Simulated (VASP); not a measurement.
Input of a VASP 6.6.1 run:

The input INCAR:

```
SYSTEM = LuH3
PREC     = Accurate       ! precision mode
ENCUT    = 520            ! plane-wave cutoff, eV
EDIFF    = 1E-7           ! SCF threshold, eV
ISMEAR   = -1             ! smearing method
SIGMA    = 0.15           ! smearing width, eV
LREAL    = .FALSE.        ! projectors in reciprocal space
LASPH    = .TRUE.         ! aspherical terms in the spheres
NELM     = 100            ! most SCF steps
ALGO     = Normal         ! electronic algorithm
ISIF     = 2              ! what is computed and relaxed
LWAVE    = .FALSE.        ! write WAVECAR
LCHARG   = .FALSE.        ! write CHGCAR
GGA      = PS             ! functional
NBANDS   = 22             ! bands
```

The input KPOINTS:

```
regular mesh
0
G
  11 11 11
  0 0 0
```

The input POSCAR:

```
LuH3
1.0
   -1.6740810000      1.6740810000      2.7822020000
    1.6740810000     -1.6740810000      2.7822020000
    1.6740810000      1.6740810000     -2.7822020000
Lu H
1 3
Direct
    0.0000000000      0.0000000000      0.0000000000
    0.7500000000      0.2574667833      0.5074667833
    0.2500000000      0.7500000000      0.5000000000
    0.5000000000      0.5000000000      0.0000000000
```

Potentials or basis: VASP PAW PBE potentials, release 64 (Lu, H).

Run with:

```sh
$ cat potpaw_PBE.64/Lu/POTCAR potpaw_PBE.64/H/POTCAR > POTCAR
$ mpirun -np 1 vasp_std > vasp.out
```

Q: Predict the largest force.

A: 0.099 eV/Å.

Q: Predict the pressure.

A: -2.5 GPa.

Q: Estimate the band gap on the k mesh.

A: Zero (band 14 reaches 3.55 eV, above the bottom of band 15 at 3.45 eV).

Stress tensor (GPa, compression positive):
```
-2.24  0.00  0.13
 0.00 -2.26  0.00
 0.13  0.00 -3.10
```

Caveat: the PAW data sets were made with another functional, which shifts forces and pressure a little; spin-orbit coupling is left out, which moves the levels of the heavy elements.

The PBEsol single point behind this (4 atoms in its input) took 6.4 min of wall time on one MPI rank of Intel Xeon Platinum 8375C (Ice Lake). The host was shared with other jobs.
